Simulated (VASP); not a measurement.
# AgB2 (P6/mmm) in VASP: a series of runs

Aim: see how the results for AgB2 move with the level of theory and the settings. Levels: revPBE, BLYP+D3(BJ), PBE. Tasks: single point, relaxation of shape and atoms at fixed volume.

Program: VASP 6.6.1. These are calculated values, not measurements. Logs are shortened: lines on timing, memory, paths and dates and some standing lists are left out, and cuts for length are marked.

## Step 1: The cell of the first run

Symmetry: P6/mmm, No. 191, hexagonal system. Conventional cell: a = 3.045 Å, b = 3.045 Å, c = 4.171 Å, α = 90.00°, β = 90.00°, γ = 120.00°. Within 3.6 Å of Ag (site symmetry 6/mmm) lie 12 B at 2.73 Å and 6 Ag at 3.05 Å. B (site symmetry -6m2) has 3 B at 1.76 Å within 2.3 Å.

## Step 2: Single point, revPBE (11.17 Å³/atom)

The input, INCAR:

```
SYSTEM = AgB2
ALGO = Normal ; EDIFF = 1E-6
ENCUT = 520 ; GGA = RE
ISIF = 2 ; ISMEAR = 0
LASPH = .TRUE. ; LCHARG = .FALSE.
LREAL = .FALSE. ; LWAVE = .FALSE.
NBANDS = 16 ; NELM = 80
PREC = Accurate ; SIGMA = 0.05
```

The input, KPOINTS:

```
k-points
0
G
  10 10 8
  0 0 0
```

The input, POSCAR:

```
AgB2
1.0
    3.0452916323      0.0000000000      0.0000000000
   -1.5226458161      2.6372999155      0.0000000000
    0.0000000000      0.0000000000      4.1712577253
Ag B
1 2
Direct
    0.0000000000      0.0000000000      0.0000000000
    0.3333333333      0.6666666667      0.5000000000
    0.6666666667      0.3333333333      0.5000000000
```

Potentials or basis: VASP PAW PBE potentials, release 64 (Ag, B).

Command:

```console
$ cat potpaw_PBE.64/Ag/POTCAR potpaw_PBE.64/B/POTCAR > POTCAR
$ mpirun -np 1 vasp_std > vasp.out
```

OUTCAR:

```text
SYSTEM = AgB2
   EDIFF = 1E-6
   ENCUT = 520
   GGA = RE
   ISIF = 2
   ISMEAR = 0
   LASPH = .TRUE.
   LREAL = .FALSE.
   NELM = 80
   PREC = Accurate

 ion  position               nearest neighbor table
   1  0.000  0.000  0.000-   2 2.73   3 2.73   2 2.73   3 2.73   2 2.73   2 2.73   3 2.73   3 2.73
                             3 2.73   3 2.73   2 2.73   2 2.73
   2  0.333  0.667  0.500-   3 1.76   3 1.76   3 1.76   1 2.73   1 2.73   1 2.73   1 2.73   1 2.73
                             1 2.73
   3  0.667  0.333  0.500-   2 1.76   2 1.76   2 1.76   1 2.73   1 2.73   1 2.73   1 2.73   1 2.73
                             1 2.73

  LATTYP: Found a hexagonal cell.
 ALAT       =     3.0452916323
 C/A-ratio  =     1.3697399885

  Lattice vectors:

 A1 = (   3.0452916323,   0.0000000000,   0.0000000000)
 A2 = (  -1.5226458161,   2.6372999155,   0.0000000000)
 A3 = (   0.0000000000,   0.0000000000,   4.1712577253)

Analysis of symmetry for initial positions (statically):
=====================================================================
 Subroutine PRICEL returns:
 Original cell was already a primitive cell.

 Routine SETGRP: Setting up the symmetry group for a
 hexagonal supercell.

 Subroutine GETGRP returns: Found 24 space group operations
 (whereof 24 operations were pure point group operations)
 out of a pool of 24 trial point group operations.

The static configuration has the point symmetry D_6h.

Analysis of symmetry for dynamics (positions and initial velocities):
=====================================================================
 Subroutine PRICEL returns:
 Original cell was already a primitive cell.

 Routine SETGRP: Setting up the symmetry group for a
 hexagonal supercell.

 Subroutine GETGRP returns: Found 24 space group operations
 (whereof 24 operations were pure point group operations)
 out of a pool of 24 trial point group operations.

The dynamic configuration has the point symmetry D_6h.

 Subroutine INISYM returns: Found 24 space group operations
 (whereof 24 operations are pure point group operations),
 and found     1 'primitive' translations

----------------------------------------------------------------------------------------

                                     Primitive cell

  volume of cell :      33.5008

  direct lattice vectors                    reciprocal lattice vectors
     3.045291632  0.000000000  0.000000000     0.328375775  0.189587842  0.000000000
    -1.522645816  2.637299915  0.000000000     0.000000000  0.379175684  0.000000000
     0.000000000  0.000000000  4.171257725     0.000000000  0.000000000  0.239735846

  length of vectors
     3.045291632  3.045291632  4.171257725     0.379175684  0.379175684  0.239735846

  position of ions in fractional coordinates (direct lattice)
     0.000000000  0.000000000  0.000000000
     0.333333333  0.666666667  0.500000000
     0.666666667  0.333333333  0.500000000

  ion indices of the primitive-cell ions
   primitive index   ion index
                 1           1
                 2           2
                 3           3

----------------------------------------------------------------------------------------

 KPOINTS: k-points

Automatic generation of k-mesh.
 Grid dimensions read from file:
 generate k-points for:   10   10    8

 Generating k-lattice:

  Cartesian coordinates                     Fractional coordinates (reciprocal lattice)
     0.032837578  0.018958784  0.000000000     0.100000000  0.000000000  0.000000000
     0.000000000  0.037917568  0.000000000     0.000000000  0.100000000  0.000000000
     0.000000000  0.000000000  0.029966981     0.000000000  0.000000000  0.125000000

  Length of vectors
     0.037917568  0.037917568  0.029966981

  Shift w.r.t. Gamma in fractional coordinates (k-lattice)
     0.000000000  0.000000000  0.000000000

 Subroutine IBZKPT returns following result:
 ===========================================

 Found     70 irreducible k-points:

 Following reciprocal coordinates:
            Coordinates               Weight
  0.000000  0.000000  0.000000      1.000000
  0.100000 -0.000000  0.000000      6.000000
  0.200000 -0.000000  0.000000      6.000000
  0.300000  0.000000  0.000000      6.000000
  0.400000  0.000000  0.000000      6.000000
  0.500000  0.000000  0.000000      3.000000
[... 16 lines left out ...]
  0.300000  0.100000  0.125000     24.000000
  0.400000  0.100000  0.125000     24.000000
 [... further k-points ...]
   k-points           NKPTS =     70   k-points in BZ     NKDIM =     70   number of bands    NBANDS=     16
   number of dos      NEDOS =    301   number of ions     NIONS =      3
   total plane-waves  NPLWV =  18432
   dimension x,y,z NGX =    24 NGY =   24 NGZ =   32
   dimension x,y,z NGXF=    48 NGYF=   48 NGZF=   64
   ions per type =               1   2
   NGX,Y,Z   is equivalent  to a cutoff of  13.10, 13.10, 12.75 a.u.
   NGXF,Y,Z  is equivalent  to a cutoff of  26.20, 26.20, 25.51 a.u.
 SYSTEM =  AgB2
   PREC   = accura    normal or accurate (medium, high low for compatibility)
   ISTART =      0    job   : 0-new  1-cont  2-samecut
   ICHARG =      2    charge: 1-file 2-atom 10-const
   ISPIN  =      1    spin polarized calculation?
   LNONCOLLINEAR =      F non collinear calculations
   LSORBIT =      F    spin-orbit coupling
   LASPH  =      T    aspherical Exc in radial PAW
   ENCUT  =  520.0 eV  38.22 Ry    6.18 a.u.   5.66  5.66  7.76*2*pi/ulx,y,z
   NELM   =     80;   NELMIN=  2; NELMDL= -5     # of ELM steps
   EDIFF  = 0.1E-05   stopping-criterion for ELM
   LREAL  =      F    real-space projection
   EDIFFG = 0.1E-04   stopping-criterion for IOM
   NSW    =      0    number of steps for IOM
   IBRION =     -1    ionic relax: 0-MD 1-quasi-New 2-CG
   NFREE  =      0    steps in history (QN), initial steepest desc. (CG)
   ISIF   =      2    stress and relaxation
   ISYM   =      2    0-nonsym 1-usesym 2-fastsym
   POTIM  = 0.5000    time-step for ionic-motion
   TEBEG  =    0.0;   TEEND  =   0.0 temperature during run
   PSTRESS=    0.0 pullay stress
   NELECT =      17.0000    total number of electrons
   NUPDOWN=      -1.0000    fix difference up-down
   EMIN   =  10.00;   EMAX   =-10.00  energy-range for DOS
   EFERMI =   0.00;   METHOD = LEGACY
   ISMEAR =     0;   SIGMA  =   0.05  broadening in eV -4-tet -1-fermi 0-gaus
   EFERMI_NEDOS =   21; number of points for ismear=-14 and -15
   IALGO  =     38    algorithm
   IMIX   =      4    mixing-type and parameters
     AMIX     =   0.40;   BMIX     =  1.00
     AMIX_MAG =   1.60;   BMIX_MAG =  1.00
  volume/ion in A,a.u.               =      11.17        75.36
  Fermi-wavevector in a.u.,A,eV,Ry     =   1.305788  2.467581 23.199052  1.705082
  Thomas-Fermi vector in A             =   2.436634
   LORBIT       =      0    0 simple, 1 ext, 2 COOP (PROOUT), +10 PAW based schemes
   GGA     = RE    functional components
   LHFCALC =     F    Hartree Fock is set to
   AEXX    =    0.0000 exact exchange contribution
   IVDW    =     0    specifies the selected vdW correction
   LEPSILON=     F    determine dielectric tensor
   LRPA    =     F    only Hartree local field effects (RPA)
 non-spin polarized calculation
 Gauss-broadening in eV      SIGMA  =   0.05
  energy-cutoff  :      520.00
  volume of cell :       33.50
 maximum number of plane-waves:       924
 NGX is ok and might be reduce to    24

 number of electron      17.0000002 magnetization

 Free energy of the ion-electron system (eV)
  ---------------------------------------------------
  ext. energy  EPLUGINS =         0.00000000
  ---------------------------------------------------
  free energy    TOTEN  =       -13.69800351 eV

  energy without entropy =      -13.69756718  energy(sigma->0) =      -13.69778535

 E-fermi :   6.6381     XC(G=0): -11.7198

 val. band max:        6.5640903255   @ k =   0.3000   0.0000   0.5000
 cond. band min:       6.6580220472   @ k =   0.2000  -0.0000   0.0000
 fundamental gap:      0.0939317216
 Fermi energy:         6.6380657063

 k-point     1 :       0.0000    0.0000    0.0000
  band No.  band energies     occupation
      1      -5.1583      2.00000
      2       1.1710      2.00000
      3       2.0292      2.00000
      4       2.0292      2.00000
      5       2.9052      2.00000
      6       2.9052      2.00000
[... 8 lines left out ...]
     15      22.9961      0.00000
     16      23.3845      0.00000

 k-point     2 :       0.1000   -0.0000    0.0000
  band No.  band energies     occupation
      1      -4.9801      2.00000
      2       1.2984      2.00000
      3       1.9416      2.00000
      4       2.1376      2.00000
      5       2.2153      2.00000
      6       2.8802      2.00000
[... 8 lines left out ...]
     15      22.8937      0.00000
     16      23.5348      0.00000

 k-point     3 :       0.2000   -0.0000    0.0000
  band No.  band energies     occupation
      1      -4.4524      2.00000
      2       1.4828      2.00000
      3       1.6797      2.00000
      4       1.8201      2.00000
      5       2.4371      2.00000
      6       2.8156      2.00000
[... 8 lines left out ...]
     15      21.5137      0.00000
     16      22.3382      0.00000

 k-point     4 :       0.3000    0.0000    0.0000
  band No.  band energies     occupation
      1      -3.5959      2.00000
      2       1.1839      2.00000
      3       1.3142      2.00000
      4       1.8359      2.00000
      5       2.7369      2.00000
      6       2.8491      2.00000
[... 8 lines left out ...]
     15      20.0621      0.00000
     16      21.8635      0.00000
[... 324 lines left out ...]
 k-point    22 :       0.2000    0.1000    0.1250
  band No.  band energies     occupation
      1      -3.8665      2.00000
      2       1.2862      2.00000
      3       1.5576      2.00000
      4       1.8320      2.00000
      5       2.6308      2.00000
      6       2.7458      2.00000
[... 8 lines left out ...]
     15      19.0343      0.00000
     16      21.7610      0.00000

 k-point    23 :       0.3000    0.1000    0.1250
  band No.  band energies     occupation
      1      -2.8856      2.00000
      2       0.7756      2.00000
      3       1.3834      2.00000
      4       1.7692      2.00000
      5       2.4871      2.00000
      6       3.0443      2.00000
[... 8 lines left out ...]
     15      19.5573      0.00000
     16      20.9701      0.00000

 k-point    24 :       0.4000    0.1000    0.1250
  band No.  band energies     occupation
      1      -1.6616      2.00000
      2      -0.2913      2.00000
      3       1.3277      2.00000
      4       1.4361      2.00000
      5       2.3835      2.00000
      6       3.2812      2.00000
[... 8 lines left out ...]
     15      19.9117      0.00000
     16      22.0014      0.00000

 [... further k-points ...]

------------------------ aborting loop because EDIFF is reached ----------------------------------------

  FORCE on cell =-STRESS in cart. coord.  units (eV):
  Direction    XX          YY          ZZ          XY          YZ          ZX
  --------------------------------------------------------------------------------------
  -------------------------------------------------------------------------------------
  Total       -0.5129170     -0.5129170     -0.5288874     -0.0000000      0.0000000      0.0000000
  in kB      -24.5302659    -24.5302659    -25.2940515     -0.0000000      0.0000000      0.0000000
  external PRESSURE =     -24.7848611 kB  Pullay stress =       0.0000000 kB

 VOLUME and BASIS-vectors are now :
 -----------------------------------------------------------------------------
  energy-cutoff  :      520.00
  volume of cell :       33.50
      direct lattice vectors                 reciprocal lattice vectors
     3.045291632  0.000000000  0.000000000     0.328375775  0.189587842  0.000000000
    -1.522645816  2.637299915  0.000000000     0.000000000  0.379175684  0.000000000
     0.000000000  0.000000000  4.171257725     0.000000000  0.000000000  0.239735846

 POSITION                                       TOTAL-FORCE (eV/Angst)
 -----------------------------------------------------------------------------------
      0.00000      0.00000      0.00000        -0.000000      0.000000      0.000000
     -0.00000      1.75820      2.08563        -0.000000     -0.000000     -0.000000
      1.52265      0.87910      2.08563         0.000000      0.000000      0.000000
 -----------------------------------------------------------------------------------
    total drift:                               -0.000000      0.000000      0.000000

  FREE ENERGIE OF THE ION-ELECTRON SYSTEM (eV)
  ---------------------------------------------------
  free  energy   TOTEN  =       -13.6980035102 eV

  energy  without entropy=      -13.6975671818  energy(sigma->0) =      -13.69778535
```

It took 18 s on 1 thread of Intel Xeon 8481C, shared host; peak memory 0.18 GiB.

What came out:

- Free energy: -13.6980 eV
- Pressure: -2.5 GPa
- Band gap on the k mesh: zero (an odd number of electrons rules out a gap without spin polarisation)

Caveat: the PAW data sets were made with another functional, which shifts forces and pressure a little; an odd number of electrons without spin polarisation forces a metal; a magnetic or distorted state may lie lower.

## Step 3: Single point, revPBE (11.39 Å³/atom)

This run uses another cell than the first one, of 11.39 Å³/atom.

The input, INCAR:

```
SYSTEM = AgB2
PREC     = Accurate       ! precision mode
ENCUT    = 520            ! plane-wave cutoff, eV
EDIFF    = 1E-6           ! SCF threshold, eV
ISMEAR   = 0              ! smearing method
SIGMA    = 0.05           ! smearing width, eV
LREAL    = .FALSE.        ! projectors in reciprocal space
LASPH    = .TRUE.         ! aspherical terms in the spheres
NELM     = 60             ! most SCF steps
ALGO     = Normal         ! electronic algorithm
ISIF     = 2              ! what is computed and relaxed
LWAVE    = .FALSE.        ! write WAVECAR
LCHARG   = .FALSE.        ! write CHGCAR
GGA      = RE             ! functional
NBANDS   = 16             ! bands
```

The input, KPOINTS:

```
regular mesh
0
G
  10 10 8
  0 0 0
```

The input, POSCAR:

```
AgB2
1.0
    3.0582730262      0.0000000000      0.0000000000
   -1.5291365131      2.6485421324      0.0000000000
    0.0000000000      0.0000000000      4.2170180631
Ag B
1 2
Direct
    0.0000000000      0.0000000000      0.0000000000
    0.3333333333      0.6666666667      0.5000000000
    0.6666666667      0.3333333333      0.5000000000
```

Potentials or basis: VASP PAW PBE potentials, release 64 (Ag, B).

Command:

```console
$ cat potpaw_PBE.64/Ag/POTCAR potpaw_PBE.64/B/POTCAR > POTCAR
$ mpirun -np 1 vasp_std > vasp.out
```

Run time: 18 s. Hardware: 1 thread of Intel Xeon 8481C, shared host; peak memory 0.17 GiB.

It converged, with:

- Free energy: -13.6835 eV
- Pressure: -4.7 GPa
- Band gap on the k mesh: zero (an odd number of electrons rules out a gap without spin polarisation)

Levels at points of the mesh, in eV from the Fermi level:
| k point | band 5 | band 6 | band 7 | band 8 | band 9 | band 10 | band 11 | band 12 |
| --- | --- | --- | --- | --- | --- | --- | --- | --- |
| (0.00, 0.00, 0.00) | -3.71 | -3.71 | -3.63 | 0.76 | 1.24 | 1.24 | 7.54 | 7.54 |
| (0.50, 0.00, 0.00) | -3.95 | -3.21 | -2.70 | -1.52 | 2.49 | 2.62 | 3.69 | 5.49 |
| (0.00, 0.00, 0.50) | -4.48 | -3.81 | -3.81 | 1.01 | 1.01 | 6.66 | 8.48 | 8.48 |
| (0.50, 0.00, 0.50) | -3.87 | -3.21 | -2.86 | -2.24 | -0.46 | 1.34 | 6.30 | 8.73 |

Caveat: the cell stands under tension; the PAW data sets were made with another functional, which shifts forces and pressure a little; an odd number of electrons without spin polarisation forces a metal; a magnetic or distorted state may lie lower.

[end of part 1 of 2]

The gap in the log of VASP goes by the Fermi energy; the results here count the filled bands.